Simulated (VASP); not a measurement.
# EuOs (Pm-3m) in VASP: single point with PBE

Aim: the single point of EuOs with PBE.

Everything below comes from runs of VASP 6.6.1. Logs are shortened: lines on timing, memory, paths and dates and some standing lists are left out, and cuts for length are marked.

## 1. The cell of the first run

The structure is cubic, space group Pm-3m (No. 221). Conventional cell: a = 3.456 Å, b = 3.456 Å, c = 3.456 Å, α = 90.00°, β = 90.00°, γ = 90.00°. Within 3.9 Å of Eu (site symmetry m-3m) lie 8 Os at 2.99 Å and 6 Eu at 3.46 Å. Os (site symmetry m-3m) has 8 Eu at 2.99 Å and 6 Os at 3.46 Å within 3.9 Å.

## 2. Single point, PBE, collinear spin, ferromagnetic start

File INCAR:

```
SYSTEM = EuOs
  PREC = Accurate
  ENCUT = 690
  EDIFF = 1E-6
  ISMEAR = 0
  SIGMA = 0.05
  LREAL = .FALSE.
  LASPH = .TRUE.
  NELM = 300
  ALGO = All
  ISIF = 2
  LWAVE = .FALSE.
  LCHARG = .FALSE.
  ISPIN = 2
  MAGMOM = 0.5 0
  LORBIT = 11
  LMAXMIX = 6
  GGA = PE
  NBANDS = 24
  GGA_COMPAT = .FALSE.
  ISEARCH = 1
  KPAR = 4
```

File KPOINTS:

```
regular mesh
0
G
  10 10 10
  0 0 0
```

File POSCAR:

```
EuOs
1.0
    3.4560940622      0.0000000000      0.0000000000
    0.0000000000      3.4560940622      0.0000000000
    0.0000000000      0.0000000000      3.4560940622
Eu Os
1 1
Direct
    0.0000000000      0.0000000000      0.0000000000
    0.5000000000      0.5000000000      0.5000000000
```

Potentials or basis: VASP PAW PBE potentials, release 64 (Eu, Os).

On the command line:

```sh
$ cat potpaw_PBE.64/Eu/POTCAR potpaw_PBE.64/Os/POTCAR > POTCAR
$ mpirun -np 4 vasp_std > vasp.out
```

OUTCAR:

```text
SYSTEM = EuOs
   PREC = Accurate
   ENCUT = 690
   EDIFF = 1E-6
   ISMEAR = 0
   LREAL = .FALSE.
   LASPH = .TRUE.
   NELM = 300
   ISIF = 2
   ISPIN = 2
   LORBIT = 11
   GGA = PE

 ion  position               nearest neighbor table
   1  0.000  0.000  0.000-   2 2.99   2 2.99   2 2.99   2 2.99   2 2.99   2 2.99   2 2.99   2 2.99

   2  0.500  0.500  0.500-   1 2.99   1 2.99   1 2.99   1 2.99   1 2.99   1 2.99   1 2.99   1 2.99

  LATTYP: Found a simple cubic cell.
 ALAT       =     3.4560940622

  Lattice vectors:

 A1 = (   3.4560940622,   0.0000000000,   0.0000000000)
 A2 = (   0.0000000000,   3.4560940622,   0.0000000000)
 A3 = (   0.0000000000,   0.0000000000,   3.4560940622)

Analysis of symmetry for initial positions (statically):
=====================================================================
 Subroutine PRICEL returns:
 Original cell was already a primitive cell.

 Routine SETGRP: Setting up the symmetry group for a
 simple cubic supercell.

 Subroutine GETGRP returns: Found 48 space group operations
 (whereof 48 operations were pure point group operations)
 out of a pool of 48 trial point group operations.

The static configuration has the point symmetry O_h .

Analysis of symmetry for dynamics (positions and initial velocities):
=====================================================================
 Subroutine PRICEL returns:
 Original cell was already a primitive cell.

 Routine SETGRP: Setting up the symmetry group for a
 simple cubic supercell.

 Subroutine GETGRP returns: Found 48 space group operations
 (whereof 48 operations were pure point group operations)
 out of a pool of 48 trial point group operations.

The dynamic configuration has the point symmetry O_h .

Analysis of structural, dynamic, and magnetic symmetry:
=====================================================================
 Subroutine PRICEL returns:
 Original cell was already a primitive cell.

 Routine SETGRP: Setting up the symmetry group for a
 simple cubic supercell.

 Subroutine GETGRP returns: Found 48 space group operations
 (whereof 48 operations were pure point group operations)
 out of a pool of 48 trial point group operations.

The overall configuration has the point symmetry O_h .

 Subroutine INISYM returns: Found 48 space group operations
 (whereof 48 operations are pure point group operations),
 and found     1 'primitive' translations

----------------------------------------------------------------------------------------

                                     Primitive cell

  volume of cell :      41.2816

  direct lattice vectors                    reciprocal lattice vectors
     3.456094062  0.000000000  0.000000000     0.289343977  0.000000000  0.000000000
     0.000000000  3.456094062  0.000000000     0.000000000  0.289343977  0.000000000
     0.000000000  0.000000000  3.456094062     0.000000000  0.000000000  0.289343977

  length of vectors
     3.456094062  3.456094062  3.456094062     0.289343977  0.289343977  0.289343977

  position of ions in fractional coordinates (direct lattice)
     0.000000000  0.000000000  0.000000000
     0.500000000  0.500000000  0.500000000

  ion indices of the primitive-cell ions
   primitive index   ion index
                 1           1
                 2           2

----------------------------------------------------------------------------------------

 KPOINTS: regular mesh

Automatic generation of k-mesh.
 Grid dimensions read from file:
 generate k-points for:   10   10   10

 Generating k-lattice:

  Cartesian coordinates                     Fractional coordinates (reciprocal lattice)
     0.028934398  0.000000000  0.000000000     0.100000000  0.000000000  0.000000000
     0.000000000  0.028934398  0.000000000     0.000000000  0.100000000  0.000000000
     0.000000000  0.000000000  0.028934398     0.000000000  0.000000000  0.100000000

  Length of vectors
     0.028934398  0.028934398  0.028934398

  Shift w.r.t. Gamma in fractional coordinates (k-lattice)
     0.000000000  0.000000000  0.000000000

 Subroutine IBZKPT returns following result:
 ===========================================

 Found     56 irreducible k-points:

 Following reciprocal coordinates:
            Coordinates               Weight
  0.000000  0.000000  0.000000      1.000000
  0.100000  0.000000  0.000000      6.000000
  0.200000  0.000000  0.000000      6.000000
  0.300000  0.000000  0.000000      6.000000
  0.400000  0.000000  0.000000      6.000000
  0.500000  0.000000  0.000000      3.000000
[... 16 lines left out ...]
  0.200000  0.100000  0.100000     24.000000
  0.300000  0.100000  0.100000     24.000000
 [... further k-points ...]
   k-points           NKPTS =     56   k-points in BZ     NKDIM =     56   number of bands    NBANDS=     24
   number of dos      NEDOS =    301   number of ions     NIONS =      2
   total plane-waves  NPLWV =  27000
   dimension x,y,z NGX =    30 NGY =   30 NGZ =   30
   dimension x,y,z NGXF=    60 NGYF=   60 NGZF=   60
   ions per type =               1   1
   NGX,Y,Z   is equivalent  to a cutoff of  14.43, 14.43, 14.43 a.u.
   NGXF,Y,Z  is equivalent  to a cutoff of  28.86, 28.86, 28.86 a.u.
 SYSTEM =  EuOs
   PREC   = accura    normal or accurate (medium, high low for compatibility)
   ISTART =      0    job   : 0-new  1-cont  2-samecut
   ICHARG =      2    charge: 1-file 2-atom 10-const
   ISPIN  =      2    spin polarized calculation?
   LNONCOLLINEAR =      F non collinear calculations
   LSORBIT =      F    spin-orbit coupling
   LASPH  =      T    aspherical Exc in radial PAW
   ENCUT  =  690.0 eV  50.71 Ry    7.12 a.u.   7.40  7.40  7.40*2*pi/ulx,y,z
   NELM   =    300;   NELMIN=  2; NELMDL= -5     # of ELM steps
   EDIFF  = 0.1E-05   stopping-criterion for ELM
   LREAL  =      F    real-space projection
   EDIFFG = 0.1E-04   stopping-criterion for IOM
   NSW    =      0    number of steps for IOM
   IBRION =     -1    ionic relax: 0-MD 1-quasi-New 2-CG
   NFREE  =      0    steps in history (QN), initial steepest desc. (CG)
   ISIF   =      2    stress and relaxation
   ISYM   =      2    0-nonsym 1-usesym 2-fastsym
   POTIM  = 0.5000    time-step for ionic-motion
   TEBEG  =    0.0;   TEEND  =   0.0 temperature during run
   PSTRESS=    0.0 pullay stress
   NELECT =      25.0000    total number of electrons
   NUPDOWN=      -1.0000    fix difference up-down
   EMIN   =  10.00;   EMAX   =-10.00  energy-range for DOS
   EFERMI =   0.00;   METHOD = LEGACY
   ISMEAR =     0;   SIGMA  =   0.05  broadening in eV -4-tet -1-fermi 0-gaus
   EFERMI_NEDOS =   21; number of points for ismear=-14 and -15
   IALGO  =     58    algorithm
   IMIX   =      4    mixing-type and parameters
     AMIX     =   0.40;   BMIX     =  1.00
     AMIX_MAG =   1.60;   BMIX_MAG =  1.00
  volume/ion in A,a.u.               =      20.64       139.29
  Fermi-wavevector in a.u.,A,eV,Ry     =   1.385062  2.617388 26.101380  1.918397
  Thomas-Fermi vector in A             =   2.509508
   LORBIT       =     11    0 simple, 1 ext, 2 COOP (PROOUT), +10 PAW based schemes
   GGA     = PE    functional components
   LHFCALC =     F    Hartree Fock is set to
   AEXX    =    0.0000 exact exchange contribution
   IVDW    =     0    specifies the selected vdW correction
   LEPSILON=     F    determine dielectric tensor
   LRPA    =     F    only Hartree local field effects (RPA)
 spin polarized calculation
 Gauss-broadening in eV      SIGMA  =   0.05
  energy-cutoff  :      690.00
  volume of cell :       41.28
 maximum number of plane-waves:      1743
 NGX is ok and might be reduce to    30

 number of electron      25.0000002 magnetization       5.7906829

 Free energy of the ion-electron system (eV)
  ---------------------------------------------------
  ext. energy  EPLUGINS =         0.00000000
  ---------------------------------------------------
  free energy    TOTEN  =       -21.62707709 eV

  energy without entropy =      -21.62022874  energy(sigma->0) =      -21.62365292

 E-fermi :   4.7054     XC(G=0): -12.0077

 val. band max:        4.7044113185   @ k =   0.4000   0.4000   0.2000
 cond. band min:       4.7041235627   @ k =   0.4000   0.4000   0.3000
 fundamental gap:     -0.0002877558
 Fermi energy:         4.7054200562

 spin component 1

 k-point     1 :       0.0000    0.0000    0.0000
  band No.  band energies     occupation
      1     -36.0642      1.00000
      2     -14.4000      1.00000
      3     -14.4000      1.00000
      4     -14.4000      1.00000
      5      -1.2855      1.00000
      6       1.3885      1.00000
[... 16 lines left out ...]
     23      13.8459      0.00000
     24      13.8459      0.00000

 k-point     2 :       0.1000    0.0000    0.0000
  band No.  band energies     occupation
      1     -36.0588      1.00000
      2     -14.4863      1.00000
      3     -14.3964      1.00000
      4     -14.3964      1.00000
      5      -1.0627      1.00000
      6       1.4583      1.00000
[... 16 lines left out ...]
     23      13.1946      0.00000
     24      15.1619      0.00000

 k-point     3 :       0.2000    0.0000    0.0000
  band No.  band energies     occupation
      1     -36.0447      1.00000
      2     -14.7044      1.00000
      3     -14.3869      1.00000
      4     -14.3869      1.00000
      5      -0.4372      1.00000
      6       1.6540      1.00000
[... 16 lines left out ...]
     23      12.1350      0.00000
     24      17.0171      0.00000
[... 514 lines left out ...]
 k-point    23 :       0.2000    0.1000    0.1000
  band No.  band energies     occupation
      1     -36.0348      1.00000
      2     -14.6896      1.00000
      3     -14.4650      1.00000
      4     -14.4525      1.00000
      5      -0.0868      1.00000
      6       1.8902      1.00000
[... 16 lines left out ...]
     23      13.9829      0.00000
     24      16.1305      0.00000

 k-point    24 :       0.3000    0.1000    0.1000
  band No.  band energies     occupation
      1     -36.0179      1.00000
      2     -14.9345      1.00000
      3     -14.4430      1.00000
      4     -14.4404      1.00000
      5       0.7119      1.00000
      6       2.1023      1.00000
[... 16 lines left out ...]
     23      13.1372      0.00000
     24      17.2601      0.00000

 [... further k-points ...]

 spin component 2

 k-point     1 :       0.0000    0.0000    0.0000
  band No.  band energies     occupation
      1     -33.1909      1.00000
      2     -12.2996      1.00000
      3     -12.2996      1.00000
      4     -12.2996      1.00000
      5      -1.1006      1.00000
      6       1.2996      1.00000
[... 16 lines left out ...]
     23      14.3890      0.00000
     24      14.3890      0.00000

 k-point     2 :       0.1000    0.0000    0.0000
  band No.  band energies     occupation
      1     -33.1841      1.00000
      2     -12.4088      1.00000
      3     -12.2957      1.00000
      4     -12.2957      1.00000
      5      -0.8641      1.00000
      6       1.3679      1.00000
[... 16 lines left out ...]
     23      13.8077      0.00000
     24      15.8184      0.00000

 k-point     3 :       0.2000    0.0000    0.0000
  band No.  band energies     occupation
      1     -33.1664      1.00000
      2     -12.6813      1.00000
      3     -12.2857      1.00000
      4     -12.2857      1.00000
      5      -0.2067      1.00000
      6       1.5604      1.00000
[... 16 lines left out ...]
     23      13.1054      0.00000
     24      17.6236      0.00000
[... 514 lines left out ...]
 k-point    23 :       0.2000    0.1000    0.1000
  band No.  band energies     occupation
      1     -33.1540      1.00000
      2     -12.6633      1.00000
      3     -12.3828      1.00000
      4     -12.3654      1.00000
      5       0.1479      1.00000
      6       1.8024      1.00000
[... 16 lines left out ...]
     23      14.7637      0.00000
     24      16.8621      0.00000

 k-point    24 :       0.3000    0.1000    0.1000
  band No.  band energies     occupation
      1     -33.1329      1.00000
      2     -12.9613      1.00000
      3     -12.3554      1.00000
      4     -12.3523      1.00000
      5       0.9508      1.00000
      6       2.0174      1.00000
[... 16 lines left out ...]
     23      14.0679      0.00000
     24      17.8833      0.00000

 [... further k-points ...]
[... 5 lines left out ...]
  --------------------------------------------------------------------------------------
  -------------------------------------------------------------------------------------
  Total        0.0661038      0.0661038      0.0661038     -0.0000000      0.0000000     -0.0000000
  in kB        2.5655484      2.5655484      2.5655484     -0.0000000      0.0000000     -0.0000000
  external PRESSURE =       2.5655484 kB  Pullay stress =       0.0000000 kB

 VOLUME and BASIS-vectors are now :
 -----------------------------------------------------------------------------
  energy-cutoff  :      690.00
  volume of cell :       41.28
      direct lattice vectors                 reciprocal lattice vectors
     3.456094062  0.000000000  0.000000000     0.289343977  0.000000000  0.000000000
     0.000000000  3.456094062  0.000000000     0.000000000  0.289343977  0.000000000
     0.000000000  0.000000000  3.456094062     0.000000000  0.000000000  0.289343977

 POSITION                                       TOTAL-FORCE (eV/Angst)
 -----------------------------------------------------------------------------------
      0.00000      0.00000      0.00000         0.000000      0.000000      0.000000
      1.72805      1.72805      1.72805         0.000000      0.000000      0.000000
 -----------------------------------------------------------------------------------
    total drift:                                0.000000     -0.000000     -0.000000

  FREE ENERGIE OF THE ION-ELECTRON SYSTEM (eV)
  ---------------------------------------------------
  free  energy   TOTEN  =       -21.6270770932 eV

  energy  without entropy=      -21.6202321218  energy(sigma->0) =      -21.62365461

 total charge

# of ion       s       p       d       f       tot
--------------------------------------------------
    1        2.084   5.716   0.671   6.349  14.820
    2        0.665   0.257   6.071   0.000   6.993
--------------------------------------------------
tot          2.749   5.973   6.742   6.349  21.813

 magnetization (x)

# of ion       s       p       d       f       tot
--------------------------------------------------
    1        0.000  -0.099   0.129   6.232   6.262
    2       -0.029   0.015  -0.721   0.000  -0.735
--------------------------------------------------
tot         -0.028  -0.084  -0.592   6.232   5.528
```

Run time: 3.4 min. Hardware: 4 MPI ranks of Intel Xeon Platinum 8375C at 2.90GHz (Ice Lake), shared host; peak memory 0.44 GiB.

What came out:

```
Free energy                                           : -21.6271 eV
Pressure                                              : 0.3 GPa
Net moment                                            : 5.79 μB per cell
Site moments                                          : Eu +6.26; Os -0.73 μB
Valence electrons inside the program's atomic spheres : Eu 14.82; Os 6.99
```

Caveat: spin-orbit coupling is left out, which moves the levels of the heavy elements; semilocal functionals describe open f shells poorly, which spoils levels, moments and volumes.
